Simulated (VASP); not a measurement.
# Si16O31 (a cell with a defect) in VASP: a series of runs

Si16O31 (a cell with a defect) is run at these levels: PBE; tasks: single point.

All numbers are computed with VASP 6.6.1; they aren't measurements. Logs are shortened: lines on timing, memory, paths and dates and some standing lists are left out, and cuts for length are marked.

**1. The cell of the first run**

The cell holds a defect, 47 atoms: a = 10.067 Å, b = 8.755 Å, c = 8.212 Å, α = 90.00°, β = 90.00°, γ = 90.00°.

**2. Single point, PBE**

INCAR reads:

```
SYSTEM = Si16O31
PREC = Accurate
ENCUT = 520
EDIFF = 1E-6
ISMEAR = 0
SIGMA = 0.05
LREAL = Auto
LASPH = .True.
NELM = 120
ALGO = Normal
ISIF = 2
LWAVE = .False.
LCHARG = .True.
GGA = PE
LVHAR = .True.
NELECT = 252.0
NBANDS = 154
GGA_COMPAT = .False.
KPAR = 2
NCORE = 2
```

KPOINTS reads:

```
Automatic mesh
0
Gamma
  2 2 2
  0 0 0
```

POSCAR reads:

```
Si16O31
1.0
  -10.0670000000      0.0000000000      0.0000000000
    0.0000000000     -8.7549000000      0.0000000000
    0.0000000000      0.0000000000      8.2118000000
Si O
16 31
Direct
    0.4293912784      0.3240362540      0.5681457171
    0.5552575743      0.6663756296      0.0601696339
    0.5077945763      0.3331335595      0.9459468083
    0.4945190225      0.6587603513      0.4428069364
    0.2441333068      0.8230777051      0.5803000560
    0.2618867587      0.1889507590      0.0558135853
    0.2917993444      0.8623075078      0.9787988017
    0.1800938711      0.1534295080      0.4332596995
    0.9359239098      0.3385098630      0.5611473733
    0.0947375584      0.6872057933      0.0396787550
    0.0173933645      0.3714202332      0.9420443752
    1.0012217145      0.6640643525      0.4201348060
    0.7490391378      0.8242683526      0.5617327504
    0.7650033774      0.1716911672      0.0653245330
    0.8137652727      0.8291714354      0.9448166054
    0.6873330684      0.1635534386      0.4465542268
    0.5134151187      0.6382077465      0.2491054336
    0.4597910003      0.3144509932      0.7591972527
    0.4361733386      0.4993169539      0.5094962128
    0.5711499950      0.5019578750     -0.0320600843
    0.5348782160      0.2220851180      0.4651171485
    0.4462521109      0.7739758307      0.9752993254
    0.3806508394      0.3195946270      0.0694636986
    0.6410479785      0.6910459286      0.5201885092
    0.2175104798      0.1512089230      0.2430093280
    0.2575727625      0.8295183269      0.7731208748
    0.1867588159     -0.0183939280      0.5040480772
    0.3279323532      0.0516224057     -0.0473741445
    0.3881990663      0.7910825937      0.4893976960
    0.1272832025      0.2324365784      0.9599294917
    0.2802107877      0.2645489954      0.5337963662
    0.0325559750      0.6697083919      0.2283699067
   -0.0188293434      0.3690116392      0.7447486544
    0.9335125658      0.5001675633      0.4637269539
    0.1303423065      0.5189633234     -0.0298262257
    0.0298971888      0.2165712915      0.4639155849
    0.9603005861      0.7546055352      0.9426224457
    0.8784653819      0.2969591886      0.0276011350
    0.1372767458      0.6900117648      0.5250368981
    0.7326976259      0.1739799427      0.2593847877
    0.7642372107      0.8325922626      0.7564404881
    0.6886473627     -0.0136480143      0.5023152049
    0.8177949737      0.0026826120      0.0152547554
    0.8895562730      0.7938918777      0.4688151197
    0.6232267806      0.2056484940      0.9744330110
    0.7049397040      0.7389563559      0.0558160208
    0.7846993146      0.2678633679      0.5593872233
```

Potentials or basis: VASP PAW PBE potentials, release 64 (Si, O).

Started as:

```console
$ cat potpaw_PBE.64/Si/POTCAR potpaw_PBE.64/O/POTCAR > POTCAR
$ mpirun -np 4 vasp_std > vasp.out
```

OUTCAR:

```text
SYSTEM = Si16O31
   PREC = Accurate
   ENCUT = 520
   EDIFF = 1E-6
   ISMEAR = 0
   LREAL = Auto
   LASPH = .True.
   NELM = 120
   ISIF = 2
   GGA = PE
   NELECT = 252.0

 ion  position               nearest neighbor table
   1  0.429  0.324  0.568-  18 1.60  19 1.61  31 1.61  21 1.62  16 3.12   8 3.12
   2  0.555  0.666  0.060-  22 1.61  17 1.63  20 1.63  46 1.64   3 3.10  15 3.11
   3  0.508  0.333  0.946-  18 1.62  20 1.62  45 1.63  23 1.64   6 2.92   2 3.10  14 3.11
   4  0.495  0.659  0.443-  19 1.61  17 1.61  29 1.62  24 1.63  13 3.10   5 3.11
   5  0.244  0.823  0.580-  26 1.59  27 1.63  39 1.65  29 1.66  12 3.11   4 3.11
   6  0.262  0.189  0.056-  30 1.61  28 1.61  25 1.63  23 1.66   3 2.92   7 2.94  11 3.08
   7  0.292  0.862  0.979-  28 1.71  22 1.74  26 1.75  10 2.56   6 2.94
   8  0.180  0.153  0.433-  25 1.61  27 1.61  31 1.63  36 1.63   1 3.12   9 3.13
   9  0.936  0.339  0.561-  33 1.60  34 1.63  36 1.63  47 1.64  16 3.08   8 3.13  12 3.15
  10  0.095  0.687  0.040-  35 1.62  37 1.68  32 1.68   7 2.56  11 2.98
  11  0.017  0.371  0.942-  30 1.65  33 1.66  38 1.70  35 1.74  10 2.98   6 3.08
  12  0.001  0.664  0.420-  32 1.61  34 1.63  39 1.63  44 1.65   5 3.11  13 3.12   9 3.15
  13  0.749  0.824  0.562-  41 1.61  42 1.62  44 1.63  24 1.63   4 3.10  12 3.12
  14  0.765  0.172  0.065-  38 1.61  43 1.63  40 1.63  45 1.64   3 3.11
  15  0.814  0.829  0.945-  37 1.61  41 1.63  43 1.63  46 1.63   2 3.11
  16  0.687  0.164  0.447-  40 1.61  42 1.62  21 1.63  47 1.63   9 3.08   1 3.12
  17  0.513  0.638  0.249-   4 1.61   2 1.63
[... 28 lines left out ...]
  46  0.705  0.739  0.056-  15 1.63   2 1.64
  47  0.785  0.268  0.559-  16 1.63   9 1.64

  LATTYP: Found a simple orthorhombic cell.
 ALAT       =     8.2118000000
 B/A-ratio  =     1.0661365352
 C/A-ratio  =     1.2259187998

  Lattice vectors:

 A1 = (   0.0000000000,   0.0000000000,  -8.2118000000)
 A2 = (   0.0000000000,  -8.7549000000,   0.0000000000)
 A3 = ( -10.0670000000,   0.0000000000,   0.0000000000)

Analysis of symmetry for initial positions (statically):
=====================================================================
 Subroutine PRICEL returns:
 Original cell was already a primitive cell.

 Routine SETGRP: Setting up the symmetry group for a
 simple orthorhombic supercell.

 Subroutine GETGRP returns: Found  1 space group operations
 (whereof  1 operations were pure point group operations)
 out of a pool of  8 trial point group operations.

The static configuration has the point symmetry C_1 .

Analysis of symmetry for dynamics (positions and initial velocities):
=====================================================================
 Subroutine PRICEL returns:
 Original cell was already a primitive cell.

 Routine SETGRP: Setting up the symmetry group for a
 simple orthorhombic supercell.

 Subroutine GETGRP returns: Found  1 space group operations
 (whereof  1 operations were pure point group operations)
[... 189 lines left out ...]
   EFERMI =   0.00;   METHOD = LEGACY
   ISMEAR =     0;   SIGMA  =   0.05  broadening in eV -4-tet -1-fermi 0-gaus
   EFERMI_NEDOS =   21; number of points for ismear=-14 and -15
   IALGO  =     38    algorithm
   IMIX   =      4    mixing-type and parameters
     AMIX     =   0.40;   BMIX     =  1.00
     AMIX_MAG =   1.60;   BMIX_MAG =  1.00
  volume/ion in A,a.u.               =      15.40       103.92
  Fermi-wavevector in a.u.,A,eV,Ry     =   1.151715  2.176426 18.047423  1.326448
  Thomas-Fermi vector in A             =   2.288371
   LORBIT       =      0    0 simple, 1 ext, 2 COOP (PROOUT), +10 PAW based schemes
   GGA     = PE    functional components
   LHFCALC =     F    Hartree Fock is set to
   AEXX    =    0.0000 exact exchange contribution
   IVDW    =     0    specifies the selected vdW correction
   LEPSILON=     F    determine dielectric tensor
   LRPA    =     F    only Hartree local field effects (RPA)
 non-spin polarized calculation
 Gauss-broadening in eV      SIGMA  =   0.05
  energy-cutoff  :      520.00
  volume of cell :      723.75
 maximum number of plane-waves:     19527
 NGX is ok and might be reduce to    80

 number of electron     252.0000009 magnetization

 Free energy of the ion-electron system (eV)
  ---------------------------------------------------
  ext. energy  EPLUGINS =         0.00000000
  ---------------------------------------------------
  free energy    TOTEN  =      -357.34485945 eV

  energy without entropy =     -357.33854724  energy(sigma->0) =     -357.34170335

 E-fermi :   5.4117     XC(G=0):  -8.2221

 val. band max:        5.3947337943   @ k =   0.0000   0.0000   0.5000
 cond. band min:       5.4286612977   @ k =   0.0000   0.0000   0.0000
 fundamental gap:      0.0339275033
 Fermi energy:         5.4117413023

 k-point     1 :       0.0000    0.0000    0.0000
  band No.  band energies     occupation
      1     -19.7056      2.00000
      2     -19.2899      2.00000
      3     -19.2240      2.00000
      4     -19.1743      2.00000
      5     -19.0574      2.00000
      6     -18.7608      2.00000
[... 1117 lines left out ...]
    137       8.3393      0.00000
    138       8.4621      0.00000
 [bands above 138 left out]

------------------------ aborting loop because EDIFF is reached ----------------------------------------

  FORCE on cell =-STRESS in cart. coord.  units (eV):
  Direction    XX          YY          ZZ          XY          YZ          ZX
  --------------------------------------------------------------------------------------
  -------------------------------------------------------------------------------------
  Total       11.6474883     28.5238914     18.9733255      1.0692684      2.1695707     -4.0351388
  in kB       25.7841751     63.1436575     42.0014631      2.3670515      4.8028028     -8.9326318
  external PRESSURE =      43.6430986 kB  Pullay stress =       0.0000000 kB

 VOLUME and BASIS-vectors are now :
 -----------------------------------------------------------------------------
  energy-cutoff  :      520.00
  volume of cell :      723.75
      direct lattice vectors                 reciprocal lattice vectors
   -10.067000000  0.000000000  0.000000000    -0.099334459  0.000000000  0.000000000
     0.000000000 -8.754900000  0.000000000     0.000000000 -0.114221750  0.000000000
     0.000000000  0.000000000  8.211800000     0.000000000  0.000000000  0.121775981

 POSITION                                       TOTAL-FORCE (eV/Angst)
 -----------------------------------------------------------------------------------
     -4.32268     -2.83691      4.66550         0.048338     -0.024373     -0.096917
     -5.58978     -5.83405      0.49410         0.137893     -0.216135     -0.110661
     -5.11197     -2.91655      7.76793         0.033170     -0.011038     -0.017136
     -4.97832     -5.76738      3.63624        -0.012385     -0.006748     -0.169949
     -2.45769     -7.20596      4.76531         0.045147      0.068646     -0.039179
     -2.63641     -1.65424      0.45833         0.093476      0.180143      0.095099
[... 39 lines left out ...]
     -7.09663     -6.46949      0.45835         0.044909      0.043523      0.096308
     -7.89957     -2.34512      4.59358         0.003422     -0.022619      0.025139
 -----------------------------------------------------------------------------------
    total drift:                               -0.000213     -0.002073      0.021742

  FREE ENERGIE OF THE ION-ELECTRON SYSTEM (eV)
  ---------------------------------------------------
  free  energy   TOTEN  =      -357.3448594498 eV

  energy  without entropy=     -357.3385472403  energy(sigma->0) =     -357.34170335
```

OSZICAR:

```text
N       E                     dE             d eps       ncg     rms          rms(c)
DAV:   1     0.182140472314E+04    0.18214E+04   -0.12889E+05  2504   0.148E+03
DAV:   2    -0.235770309863E+03   -0.20572E+04   -0.20147E+04  3020   0.347E+02
DAV:   3    -0.406467638265E+03   -0.17070E+03   -0.16971E+03  2880   0.108E+02
DAV:   4    -0.409937353278E+03   -0.34697E+01   -0.34518E+01  2944   0.158E+01
DAV:   5    -0.410024198591E+03   -0.86845E-01   -0.86713E-01  2936   0.234E+00    0.566E+01
DAV:   6    -0.357351083194E+03    0.52673E+02   -0.23619E+02  2760   0.373E+01    0.261E+01
DAV:   7    -0.357413274550E+03   -0.62191E-01   -0.65730E+00  3072   0.605E+00    0.995E+00
DAV:   8    -0.357313056057E+03    0.10022E+00   -0.65486E-01  2904   0.226E+00    0.405E+00
DAV:   9    -0.357344943446E+03   -0.31887E-01   -0.63210E-01  2944   0.170E+00    0.129E+00
DAV:  10    -0.357334102530E+03    0.10841E-01   -0.30414E-01  2904   0.894E-01    0.576E-01
DAV:  11    -0.357340393684E+03   -0.62912E-02   -0.14826E-02  2768   0.312E-01    0.377E-01
DAV:  12    -0.357343950240E+03   -0.35566E-02   -0.42882E-03  2720   0.210E-01    0.122E-01
DAV:  13    -0.357344690963E+03   -0.74072E-03   -0.90628E-04  3000   0.122E-01    0.471E-02
DAV:  14    -0.357344819342E+03   -0.12838E-03   -0.46562E-04  2904   0.823E-02    0.336E-02
DAV:  15    -0.357344851039E+03   -0.31696E-04   -0.72342E-05  2880   0.290E-02    0.176E-02
DAV:  16    -0.357344858223E+03   -0.71845E-05   -0.17944E-05  2696   0.190E-02    0.712E-03
DAV:  17    -0.357344859275E+03   -0.10518E-05   -0.95906E-06  3024   0.126E-02    0.327E-03
DAV:  18    -0.357344859450E+03   -0.17485E-06   -0.16589E-06  1992   0.416E-03
   1 F= -.35734486E+03 E0= -.35734170E+03  d E =-.631221E-02
```

stdout:

```text
POSCAR found type information on POSCAR SiO
 POSCAR found :  2 types and      47 ions
 scaLAPACK will be used
 LDA part: xc-table for (Slater+PW92), standard interpolation
 POSCAR, INCAR and KPOINTS ok, starting setup
 FFT: planning ... GRIDC
 FFT: planning ... GRID_SOFT
 FFT: planning ... GRID
 WAVECAR not read
 entering main loop
 the old and the new charge density differ
 old charge density:   250.00000 new  252.00000
BRMIX: very serious problems
 the old and the new charge density differ
 old charge density:   250.00000 new  252.00000
    0.566E+01
```

Run time: 9.4 min. Hardware: 4 MPI ranks of Oxide Virtual Turin-like, shared host; peak memory 0.59 GiB.

Results:

| Property | Result |
| --- | --- |
| Free energy | -357.3449 eV |
| Largest force | 1.176 eV/Å |

Forces on the atoms (eV/Å):
```
Si   0.048 -0.024 -0.097
Si   0.138 -0.216 -0.111
Si   0.033 -0.011 -0.017
Si  -0.012 -0.007 -0.170
Si   0.045  0.069 -0.039
Si   0.093  0.180  0.095
Si  -0.252  0.406 -0.163
Si   0.000  0.108  0.116
Si   0.035 -0.003  0.008
Si  -0.312 -0.777  0.033
Si  -0.115  0.258 -0.163
Si  -0.001 -0.028 -0.005
Si   0.030 -0.013 -0.006
Si  -0.080  0.039 -0.008
Si   0.027 -0.094  0.003
Si  -0.028  0.049 -0.070
O   -0.053 -0.021 -0.069
O    0.018  0.046  0.015
O   -0.026 -0.022  0.200
O    0.019 -0.108  0.140
O   -0.061  0.030 -0.046
O    0.233 -0.076 -0.134
O    0.049  0.091 -0.118
O    0.036 -0.050  0.070
O   -0.063 -0.077  0.086
O   -0.016  0.017  0.247
O   -0.004 -0.029  0.053
O   -0.478 -0.008 -0.051
O    0.114 -0.051  0.124
O    0.071  0.222 -0.081
O   -0.027  0.034  0.028
O   -0.189 -0.188  0.071
O   -0.042  0.005 -0.002
O   -0.086  0.055 -0.041
O    0.969  0.665 -0.023
O   -0.012  0.003 -0.096
O    0.101 -0.069  0.038
O   -0.056 -0.278 -0.022
O    0.007 -0.025  0.064
O   -0.040 -0.049  0.043
O    0.018  0.018  0.021
O   -0.039 -0.003 -0.057
O   -0.061 -0.085 -0.063
O    0.006 -0.002  0.069
O   -0.087 -0.001  0.008
O    0.045  0.044  0.096
O    0.003 -0.023  0.025
```

Levels at points of the mesh, in eV from the Fermi level:
| k point | band 122 | band 123 | band 124 | band 125 | band 126 | band 127 | band 128 | band 129 | band 130 | band 131 |
| --- | --- | --- | --- | --- | --- | --- | --- | --- | --- | --- |
| (0.00, 0.00, 0.00) | -5.60 | -5.55 | -5.30 | -4.72 | -0.31 | 0.02 | 0.89 | 1.22 | 1.71 | 1.83 |
| (0.50, 0.00, 0.00) | -5.65 | -5.56 | -5.30 | -4.67 | -0.28 | 0.27 | 0.58 | 1.11 | 1.41 | 2.05 |
| (0.00, 0.50, 0.00) | -5.64 | -5.57 | -5.26 | -4.71 | -0.31 | 0.44 | 0.75 | 1.10 | 1.30 | 1.89 |
| (0.50, 0.50, 0.00) | -5.68 | -5.57 | -5.28 | -4.66 | -0.23 | 0.44 | 0.74 | 1.08 | 1.50 | 1.58 |
| (0.00, 0.00, 0.50) | -5.66 | -5.63 | -5.38 | -4.67 | -0.02 | 0.26 | 0.44 | 1.19 | 1.57 | 1.80 |
| (0.50, 0.00, 0.50) | -5.69 | -5.66 | -5.36 | -4.62 | -0.11 | 0.49 | 0.88 | 0.90 | 1.03 | 1.66 |
| (0.00, 0.50, 0.50) | -5.72 | -5.65 | -5.33 | -4.66 | -0.18 | 0.54 | 0.92 | 1.14 | 1.31 | 1.64 |
| (0.50, 0.50, 0.50) | -5.73 | -5.69 | -5.34 | -4.62 | -0.15 | 0.54 | 0.94 | 1.28 | 1.48 | 1.50 |

Caveat: the cell carries a net charge on a neutralising background, which shifts energy and pressure; the cell is charged against a uniform background, so pressure and absolute levels hang on convention.

[end of part 1 of 2]
